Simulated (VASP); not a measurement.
# CrN (P-6m2) in VASP: a series of runs

Runs on CrN. Level: LDA+U. Tasks: single point.

All numbers are computed with VASP 6.6.1; they aren't measurements. Logs are shortened: lines on timing, memory, paths and dates and some standing lists are left out, and cuts for length are marked.

**1. The cell of the first run**

It takes space group P-6m2 (No. 187, hexagonal). Conventional cell: a = 2.896 Å, b = 2.896 Å, c = 2.827 Å, α = 90.00°, β = 90.00°, γ = 120.00°. Within 2.9 Å of Cr (site symmetry -6m2) lie 6 N at 2.19 Å and 8 Cr at 2.83 to 2.90 Å. Within 2.9 Å of N (site symmetry -6m2) lie 6 Cr at 2.19 Å and 8 N at 2.83 to 2.90 Å.

**2. Single point, LDA+U, collinear spin, ferrimagnetic start**

Input file INCAR:

```
SYSTEM = CrN
ALGO     = Normal         ! electronic algorithm
EDIFF    = 1E-6           ! SCF threshold, eV
ENCUT    = 600            ! plane-wave cutoff, eV
GGA      = CA             ! functional
GGA_COMPAT= .FALSE.      
ISIF     = 2              ! what is computed and relaxed
ISMEAR   = 0              ! smearing method
ISPIN    = 2              ! spin polarisation
LASPH    = .TRUE.         ! aspherical terms in the spheres
LCHARG   = .FALSE.        ! write CHGCAR
LDAU     = .TRUE.         ! DFT+U
LDAUJ    = 0 0          
LDAUL    = 2 -1           ! shell
LDAUPRINT= 1            
LDAUTYPE = 2            
LDAUU    = 1 0            ! U, eV
LMAXMIX  = 4              ! l up to which the mixer works
LORBIT   = 11             ! projections on sites
LREAL    = .FALSE.        ! projectors in reciprocal space
LWAVE    = .FALSE.        ! write WAVECAR
MAGMOM   = 3 3 -0.28 -0.28 ! initial moments
NBANDS   = 29             ! bands
NELM     = 200            ! most SCF steps
NUPDOWN  = 6.0            ! fixed moment
PREC     = Accurate       ! precision mode
SIGMA    = 0.05           ! smearing width, eV
```

Input file KPOINTS:

```
k-points
0
G
  7 7 7
  0 0 0
```

Input file POSCAR:

```
CrN
1.0
    2.8962474700      0.0000000000      0.0000000000
   -1.4481237300      2.5082238800      2.8265940400
    0.0000000000      0.0000000000      5.6531880800
Cr N
2 2
Direct
    0.0000000000      0.0000000000      0.0000000000
    0.0000000000      0.0000000000      0.5000000000
    0.6666666667      0.3333333333      0.0833333333
    0.6666666667      0.3333333333      0.5833333333
```

Potentials or basis: VASP PAW LDA potentials, release 64 (Cr_pv, N).

Run with:

```bash
> cat potpaw_LDA.64/Cr_pv/POTCAR potpaw_LDA.64/N/POTCAR > POTCAR
> mpirun -np 1 vasp_std > vasp.out
```

OUTCAR:

```text
SYSTEM = CrN
   EDIFF = 1E-6
   ENCUT = 600
   GGA = CA
   ISIF = 2
   ISMEAR = 0
   ISPIN = 2
   LASPH = .TRUE.
   LORBIT = 11
   LREAL = .FALSE.
   NELM = 200
   NUPDOWN = 6.0
   PREC = Accurate

 ion  position               nearest neighbor table
   1  0.000  0.000  0.000-   4 2.19   3 2.19   3 2.19   4 2.19   3 2.19   4 2.19   2 2.83   2 2.83
                             2 2.90   2 2.90   2 2.90   2 2.90
   2  0.000  0.000  0.500-   3 2.19   4 2.19   4 2.19   3 2.19   4 2.19   3 2.19   1 2.83   1 2.83
                             1 2.90   1 2.90   1 2.90   1 2.90
   3  0.667  0.333  0.083-   2 2.19   1 2.19   1 2.19   2 2.19   1 2.19   2 2.19
   4  0.667  0.333  0.583-   1 2.19   2 2.19   2 2.19   1 2.19   2 2.19   1 2.19

  LATTYP: Found a body centered orthorhombic cell.
 ALAT       =     2.8962474700
 B/A-ratio  =     1.7320508043
 C/A-ratio  =     1.9519009127

  Lattice vectors:

 A1 = (   1.4481237400,   2.5082238800,  -2.8265940400)
 A2 = (  -1.4481237400,  -2.5082238800,  -2.8265940400)
 A3 = (  -1.4481237300,   2.5082238800,   2.8265940400)

Analysis of symmetry for initial positions (statically):
=====================================================================
 Subroutine PRICEL returns following result:

  LATTYP: Found a hexagonal cell.
 ALAT       =     2.8962474685
 C/A-ratio  =     0.9759504569
[... 12 lines left out ...]
 Subroutine GETGRP returns: Found  4 space group operations
 (whereof  4 operations were pure point group operations)
 out of a pool of  8 trial point group operations.

The static configuration has the point symmetry C_2v.

Analysis of symmetry for dynamics (positions and initial velocities):
=====================================================================
 Subroutine PRICEL returns following result:

  LATTYP: Found a hexagonal cell.
 ALAT       =     2.8962474685
 C/A-ratio  =     0.9759504569
[... 12 lines left out ...]
 Subroutine GETGRP returns: Found  4 space group operations
 (whereof  4 operations were pure point group operations)
 out of a pool of  8 trial point group operations.

The dynamic configuration has the point symmetry C_2v.

Analysis of structural, dynamic, and magnetic symmetry:
=====================================================================
 Subroutine PRICEL returns following result:

  LATTYP: Found a hexagonal cell.
 ALAT       =     2.8962474685
 C/A-ratio  =     0.9759504569
[... 12 lines left out ...]
 Subroutine GETGRP returns: Found  4 space group operations
 (whereof  4 operations were pure point group operations)
 out of a pool of  8 trial point group operations.

The overall configuration has the point symmetry C_2v.

 Subroutine INISYM returns: Found  4 space group operations
 (whereof  4 operations are pure point group operations),
 and found     2 'primitive' translations

----------------------------------------------------------------------------------------

                                     Primitive cell

  volume of cell :      20.5336

  direct lattice vectors                    reciprocal lattice vectors
    -1.448123740 -2.508223880  0.000000000     0.000000000 -0.398688493  0.000000000
     2.896247470  0.000000000  0.000000000     0.345274363 -0.199344247  0.000000000
[... 144 lines left out ...]
 -0.0000  0.0000 -0.0000  0.1736 -0.0000
  0.0000 -0.0000  0.0000 -0.0000  0.0805

 occupancies and eigenvectors

  o =  0.0616  v =  0.0000  0.0000  0.0000  0.0000  0.0000 -0.0000 -0.0000 -1.0000 -0.0000  0.0003      0.0000  0.0000  0.0000  0.0000  0.0000  0.0000  0.0000  0.0000  0.0000  0.0000
  o =  0.0805  v =  0.0000  0.0000  0.0000  0.0000  0.0000  0.0000 -0.0000 -0.0003 -0.0000 -1.0000      0.0000  0.0000  0.0000  0.0000  0.0000  0.0000  0.0000  0.0000  0.0000  0.0000
  o =  0.0806  v =  0.0000  0.0000  0.0000  0.0000  0.0000  1.0000  0.0000 -0.0000  0.0000  0.0000      0.0000  0.0000  0.0000  0.0000  0.0000  0.0000  0.0000  0.0000  0.0000  0.0000
  o =  0.1734  v =  0.0000  0.0000  0.0000  0.0000  0.0000  0.0000 -1.0000  0.0000  0.0000  0.0000      0.0000  0.0000  0.0000  0.0000  0.0000  0.0000  0.0000  0.0000  0.0000  0.0000
  o =  0.1736  v =  0.0000  0.0000  0.0000  0.0000  0.0000 -0.0000  0.0000  0.0000  1.0000  0.0000      0.0000  0.0000  0.0000  0.0000  0.0000  0.0000  0.0000  0.0000  0.0000  0.0000
  o =  0.5329  v =  0.0000  1.0000 -0.0000 -0.0000 -0.0000  0.0000  0.0000  0.0000  0.0000  0.0000      0.0000  0.0000  0.0000  0.0000  0.0000  0.0000  0.0000  0.0000  0.0000  0.0000
  o =  0.5334  v = -0.0000 -0.0000  0.0000 -1.0000  0.0000  0.0000  0.0000  0.0000  0.0000  0.0000      0.0000  0.0000  0.0000  0.0000  0.0000  0.0000  0.0000  0.0000  0.0000  0.0000
  o =  0.7912  v =  0.0000  0.0000  0.0145 -0.0000 -0.9999  0.0000  0.0000  0.0000  0.0000  0.0000      0.0000  0.0000  0.0000  0.0000  0.0000  0.0000  0.0000  0.0000  0.0000  0.0000
  o =  0.7964  v = -1.0000  0.0000 -0.0000  0.0000 -0.0000  0.0000  0.0000  0.0000  0.0000  0.0000      0.0000  0.0000  0.0000  0.0000  0.0000  0.0000  0.0000  0.0000  0.0000  0.0000
  o =  0.9008  v =  0.0000 -0.0000 -0.9999 -0.0000 -0.0145  0.0000  0.0000  0.0000  0.0000  0.0000      0.0000  0.0000  0.0000  0.0000  0.0000  0.0000  0.0000  0.0000  0.0000  0.0000

atom =   2  type =  1  l = 2

 onsite density matrix

spin component  1

  0.7964 -0.0000 -0.0000 -0.0000  0.0000
 -0.0000  0.5329  0.0000  0.0000  0.0000
 -0.0000  0.0000  0.9008  0.0000  0.0016
 -0.0000  0.0000  0.0000  0.5334  0.0000
  0.0000  0.0000  0.0016  0.0000  0.7912

spin component  2

  0.0806 -0.0000 -0.0000 -0.0000  0.0000
 -0.0000  0.1734  0.0000  0.0000 -0.0000
 -0.0000  0.0000  0.0616 -0.0000  0.0000
 -0.0000  0.0000 -0.0000  0.1736 -0.0000
  0.0000 -0.0000  0.0000 -0.0000  0.0805

 occupancies and eigenvectors

  o =  0.0616  v =  0.0000  0.0000  0.0000  0.0000  0.0000 -0.0000 -0.0000 -1.0000 -0.0000  0.0003      0.0000  0.0000  0.0000  0.0000  0.0000  0.0000  0.0000  0.0000  0.0000  0.0000
  o =  0.0805  v =  0.0000  0.0000  0.0000  0.0000  0.0000  0.0000  0.0000 -0.0003 -0.0000 -1.0000      0.0000  0.0000  0.0000  0.0000  0.0000  0.0000  0.0000  0.0000  0.0000  0.0000
  o =  0.0806  v =  0.0000  0.0000  0.0000  0.0000  0.0000  1.0000  0.0000 -0.0000  0.0000  0.0000      0.0000  0.0000  0.0000  0.0000  0.0000  0.0000  0.0000  0.0000  0.0000  0.0000
  o =  0.1734  v =  0.0000  0.0000  0.0000  0.0000  0.0000  0.0000 -1.0000 -0.0000  0.0000 -0.0000      0.0000  0.0000  0.0000  0.0000  0.0000  0.0000  0.0000  0.0000  0.0000  0.0000
  o =  0.1736  v =  0.0000  0.0000  0.0000  0.0000  0.0000 -0.0000  0.0000  0.0000  1.0000 -0.0000      0.0000  0.0000  0.0000  0.0000  0.0000  0.0000  0.0000  0.0000  0.0000  0.0000
  o =  0.5329  v =  0.0000  1.0000 -0.0000 -0.0000 -0.0000  0.0000  0.0000  0.0000  0.0000  0.0000      0.0000  0.0000  0.0000  0.0000  0.0000  0.0000  0.0000  0.0000  0.0000  0.0000
  o =  0.5334  v = -0.0000 -0.0000  0.0000 -1.0000  0.0000  0.0000  0.0000  0.0000  0.0000  0.0000      0.0000  0.0000  0.0000  0.0000  0.0000  0.0000  0.0000  0.0000  0.0000  0.0000
  o =  0.7912  v =  0.0000  0.0000  0.0145 -0.0000 -0.9999  0.0000  0.0000  0.0000  0.0000  0.0000      0.0000  0.0000  0.0000  0.0000  0.0000  0.0000  0.0000  0.0000  0.0000  0.0000
  o =  0.7964  v = -1.0000  0.0000 -0.0000  0.0000 -0.0000  0.0000  0.0000  0.0000  0.0000  0.0000      0.0000  0.0000  0.0000  0.0000  0.0000  0.0000  0.0000  0.0000  0.0000  0.0000
  o =  0.9008  v =  0.0000 -0.0000 -0.9999 -0.0000 -0.0145  0.0000  0.0000  0.0000  0.0000  0.0000      0.0000  0.0000  0.0000  0.0000  0.0000  0.0000  0.0000  0.0000  0.0000  0.0000

 number of electron      34.0000009 magnetization       6.0000481

 Free energy of the ion-electron system (eV)
  ---------------------------------------------------
  ext. energy  EPLUGINS =         0.00000000
  ---------------------------------------------------
  free energy    TOTEN  =       -36.90831193 eV

  energy without entropy =      -36.90595558  energy(sigma->0) =      -36.90713376

 E-fermi :   6.8620     XC(G=0): -12.8820

 val. band max:        8.4300689240   @ k =  -0.4286   0.1429   0.0000
 cond. band min:       7.4056563911   @ k =   0.0000   0.0000   0.0000
 fundamental gap:     -1.0244125329
 Fermi energy:         8.4309484934

 spin component 1

 k-point     1 :       0.0000    0.0000    0.0000
  band No.  band energies     occupation
      1     -35.9406      1.00000
      2     -35.9221      1.00000
      3     -35.7905      1.00000
      4     -35.7711      1.00000
      5     -35.7590      1.00000
      6     -35.7563      1.00000
[... 1529 lines left out ...]
     28      17.4169      0.00000
     29      20.3556      0.00000

 [... further k-points ...]

------------------------ aborting loop because EDIFF is reached ----------------------------------------

  FORCE on cell =-STRESS in cart. coord.  units (eV):
  Direction    XX          YY          ZZ          XY          YZ          ZX
  --------------------------------------------------------------------------------------
  -------------------------------------------------------------------------------------
  Total       -4.6226056     -4.5966508    -11.4294037     -0.0000000      0.0000000      0.0000000
  in kB     -180.3441338   -179.3315451   -445.9013156     -0.0000004      0.0000000      0.0000000
  external PRESSURE =    -268.5256648 kB  Pullay stress =       0.0000000 kB

 VOLUME and BASIS-vectors are now :
 -----------------------------------------------------------------------------
  energy-cutoff  :      600.00
  volume of cell :       41.07
      direct lattice vectors                 reciprocal lattice vectors
     2.896247470  0.000000000  0.000000000     0.345274363  0.199344246  0.000000000
    -1.448123730  2.508223880  2.826594040     0.000000000  0.398688493  0.000000000
     0.000000000  0.000000000  5.653188080     0.000000000 -0.199344247  0.176891337

 POSITION                                       TOTAL-FORCE (eV/Angst)
 -----------------------------------------------------------------------------------
      0.00000      0.00000      0.00000         0.000000      0.000462      0.000000
      0.00000      0.00000      2.82659         0.000000      0.000462      0.000000
      1.44812      0.83607      1.41330        -0.000000     -0.000462     -0.000000
      1.44812      0.83607      4.23989        -0.000000     -0.000462     -0.000000
 -----------------------------------------------------------------------------------
    total drift:                               -0.000003     -0.000008     -0.000002

  FREE ENERGIE OF THE ION-ELECTRON SYSTEM (eV)
  ---------------------------------------------------
  free  energy   TOTEN  =       -36.9083119331 eV

  energy  without entropy=      -36.9059555831  energy(sigma->0) =      -36.90713376

 total charge

# of ion       s       p       d       tot
------------------------------------------
    1        0.269   6.277   4.096  10.642
    2        0.269   6.277   4.096  10.642
    3        1.236   2.328   0.000   3.564
    4        1.236   2.328   0.000   3.564
--------------------------------------------------
tot          3.011  17.209   8.192  28.412

 magnetization (x)

# of ion       s       p       d       tot
------------------------------------------
    1        0.030   0.034   2.977   3.041
    2        0.030   0.034   2.977   3.041
    3       -0.003  -0.196   0.000  -0.200
    4       -0.003  -0.196   0.000  -0.200
--------------------------------------------------
tot          0.053  -0.324   5.955   5.683
```

Wall time 7.2 min (1 thread of Oxide Virtual Turin-like, shared host); peak memory 0.23 GiB.

Results:

- Free energy: -36.9083 eV
- Pressure: -26.9 GPa
- Net moment: 6.00 μB per cell
- Site moments: Cr +3.04; N -0.20 μB
- Valence electrons inside the program's atomic spheres: Cr 10.64; N 3.56

Eigenvalues of the final occupation matrices:
| site | spin | trace | eigenvalues |
| --- | --- | --- | --- |
| site 1 d | 1 | 3.55 | 0.53 0.53 0.79 0.80 0.90 |
| site 1 d | 2 | 0.57 | 0.06 0.08 0.08 0.17 0.17 |
| site 2 d | 1 | 3.55 | 0.53 0.53 0.79 0.80 0.90 |
| site 2 d | 2 | 0.57 | 0.06 0.08 0.08 0.17 0.17 |

Caveat: the stress differs along the axes, from -45 to -18 GPa; the total moment is fixed, so each spin has its own Fermi level and the state may be an excited one.

(Part 1 of 3 ends here.)
